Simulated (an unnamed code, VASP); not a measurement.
## Two plane-wave programs on LiH

Contents of POSCAR:

```
LiH
1.0
    0.0000000000      2.0029948666      2.0029948666
    2.0029948666      0.0000000000      2.0029948666
    2.0029948666      2.0029948666      0.0000000000
Li H
1 1
Direct
    0.0000000000      0.0000000000      0.0000000000
    0.5000000000      0.5000000000      0.5000000000
```

The input INCAR.step1:

```
ALGO = Normal ; EDIFF = 1E-5
ENCUT = 520 ; GGA = PE
ISIF = 2 ; ISMEAR = 0
LASPH = T ; LCHARG = F
LREAL = F ; LWAVE = T
NBANDS = 9 ; NELM = 100
PREC = Accurate ; SIGMA = 0.01
```

The input INCAR.step2:

```
ALGO = Normal ; EDIFF = 1E-6
ENCUT = 520 ; GGA = PE
HFSCREEN = 0.2079 ; ISIF = 2
ISMEAR = 0 ; ISTART = 1
LASPH = T ; LCHARG = F
LHFCALC = T ; LREAL = F
LWAVE = F ; NBANDS = 9
NELM = 100 ; PREC = Accurate
PRECFOCK = Normal ; SIGMA = 0.01
```

KPOINTS

```
k-points
0
Gamma
  8 8 8
```

Input for the unnamed code:

```yaml
crystal:
  lattice:
    - [0.0, 2.0029948666, 2.0029948666]
    - [2.0029948666, 0.0, 2.0029948666]
    - [2.0029948666, 2.0029948666, 0.0]
  atoms:
    - { symbol: Li, position: [0.0, 0.0, 0.0] }
    - { symbol: H, position: [0.5, 0.5, 0.5] }
kpoints:
  mp_grid: { grid: [8, 8, 8] }
  band_path:
    path:
      - [0.0, 0.0, 0.0]
      - [0.5, 0.0, 0.5]
      - [0.625, 0.25, 0.625]
      - [0.375, 0.375, 0.75]
      - [0.5, 0.5, 0.5]
      - [0.5, 0.25, 0.75]
      - [0.0, 0.5, 0.5]
    npoints: 1
hamiltonian:
  xc: hse06
scf:
  occupations: { method: fixed }
  n_extra_bands: 4
output:
  forces: true
  stress: true
  eigenvalues: true
```

Alike in both runs: task single point; functional HSE06; k mesh 8 × 8 × 8; no spin polarisation.

```csv
,VASP,unnamed code
version,VASP 6.6.1,unnamed code
potentials or method,"VASP PAW PBE potentials, release 64 (Li_sv, H)","plane waves, PAW"
plane-wave cutoff (eV),520,420
occupations,"gaussian, width 0.01 eV",fixed
valence electrons in the cell,4,4
```

|  | VASP | unnamed code | unnamed code less VASP |
| --- | --- | --- | --- |
| gap on the k mesh at the Fermi level (eV) | 3.97 | 3.97 | +0.002 |

The unnamed code's warnings: stress exchange threshold loose, stress scf threshold loose.

Noted on VASP's run: the cutoff is under 1.25 times that of the potentials, so the pressure is a little rough.

How long it took:

- unnamed code: 15 s of wall time on 2 threads of an Arm Neoverse V1, started by `dft run input.yaml --threads 2 --pin off --max-ram 2211MiB --backend cpu --events-out ev --progress --plain --runs-dir out`.

Each run was timed once on a host shared with other jobs, which can slow it. A run may also have computed things that aren't shown. The unnamed code was a development build. These times show the scale of the cost.
